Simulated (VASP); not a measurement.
Here is a VASP 6.6.1 calculation.

File INCAR:

```
PREC = Accurate
ENCUT = 520
EDIFF = 1E-6
ISMEAR = 0
SIGMA = 0.15
LREAL = F
LASPH = T
NELM = 80
ALGO = Normal
ISIF = 2
LWAVE = F
LCHARG = F
GGA = PE
NBANDS = 16
```

File KPOINTS:

```
regular mesh
0
Gamma
  21 21 6
```

File POSCAR:

```
C
1.0
    1.2548773910     -2.0603434583      0.0000000000
    1.2548773910      2.0603434583      0.0000000000
    0.0000000000      0.0000000000      8.3984456428
C
4
Direct
    0.0833329406      0.9166670594      0.7503043452
    0.5833329406      0.4166670594      0.2496956548
    0.9166670594      0.0833329406      0.2496956548
    0.4166670594      0.5833329406      0.7503043452
```

Potentials or basis: VASP PAW PBE potentials, release 64 (C).

Launch:

```bash
$ cat potpaw_PBE.64/C/POTCAR > POTCAR
$ mpirun -np 1 vasp_std > vasp.out
```

Predict the pressure.

7.4 GPa.

What does it give for the largest force?

0.827 eV/Å.

Stress tensor (GPa, compression positive):
```
-9.23  0.00  0.00
 0.00 31.43  0.00
 0.00  0.00  0.03
```

Caveat: the stress differs along the axes, from -9 to 31 GPa; this functional lacks dispersion, which binds layers or chains, so the pressure and a relaxed spacing across them are unreliable.

The PBE single point behind this (4 atoms in its input) took 1.9 min (wall time) on one MPI rank of Intel Xeon 6975P-C (Granite Rapids). The host was shared, so the time is rough.
